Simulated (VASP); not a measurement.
**Al2Cu: relaxation of cell and atoms with r2SCAN**

Al2Cu:

```
Cu Al
1.0
    -3.03350    3.03350    2.43850
     3.03350   -3.03350    2.43850
     3.03350    3.03350   -2.43850
Cu Al
2 4
Direct
  0.25000 0.25000 0.00000
  0.75000 0.75000 0.00000
  0.34190 0.15810 0.50000
  0.84190 0.34190 0.18380
  0.65810 0.84190 0.50000
  0.15810 0.65810 0.81620
```

```
Program                : VASP 6.6.1
Task                   : relaxation of cell and atoms
Functional             : r2SCAN
Potentials or basis    : VASP PAW PBE potentials, release 64 (Cu, Al)
Cutoff                 : 600 eV
k mesh                 : 7 × 7 × 7
Occupations            : fermi-dirac, width 0.05 eV
Spin                   : no spin polarisation
Dipole correction      : no
Further INCAR settings : ALGO = Normal; EDIFF = 1e-06; IBRION = 2; EDIFFG = -0.01; NSW = 60; ISIF = 3
```

```
Relaxed volume                        : 14.40 Å³/atom
Relaxed cell                          : a = 4.872 Å, b = 4.872 Å, c = 4.872 Å, α = 104.16°, β = 104.16°, γ = 120.71°
Space group after relaxing (to 0.1 Å) : I4/mcm (No. 140)
Energy gained by relaxing             : 7.5 meV/atom
Ionic steps                           : 7
Pressure after relaxing               : 0.0 GPa
Band gap on the k mesh                : zero (bands 17 and 18 overlap by 3.85 eV)
```

Step by step:
```csv
step,energy change (eV),largest force (eV/Å),pressure (GPa),volume (Å³)
1,0.0000,0.0830,-4.07,89.76
2,-0.0359,0.0230,2.02,84.91
3,-0.0448,0.0434,-0.03,86.36
4,-0.0448,0.0425,0.09,86.30
5,-0.0451,0.0277,0.09,86.30
6,-0.0453,0.0055,0.07,86.32
7,-0.0453,0.0011,-0.01,86.42
```

Final structure:
```yaml
crystal:
  lattice:
    - [-2.99409, 2.99409, 2.40999]
    - [2.99409, -2.99409, 2.40999]
    - [2.99409, 2.99409, -2.40999]
  atoms:
    - { symbol: Cu, position: [0.25000, 0.25000, 0.00000] }
    - { symbol: Cu, position: [0.75000, 0.75000, 0.00000] }
    - { symbol: Al, position: [0.34092, 0.15908, 0.50000] }
    - { symbol: Al, position: [0.84092, 0.34092, 0.18183] }
    - { symbol: Al, position: [0.65908, 0.84092, 0.50000] }
    - { symbol: Al, position: [0.15908, 0.65908, 0.81817] }
```

Levels at points of the mesh, in eV from the Fermi level:
```tsv
k point	band 15	band 16	band 17	band 18	band 19	band 20
(0.00, 0.00, 0.00)	-1.64	-1.51	-1.51	-1.07	-0.15	-0.08
```

Wall time 13 min on 1 thread of Intel(R) Xeon(R) 6975P-C (Granite Rapids) (shared host), peak memory 0.32 GiB.

Caveat: the PAW data sets were made with another functional, which shifts forces and pressure a little.
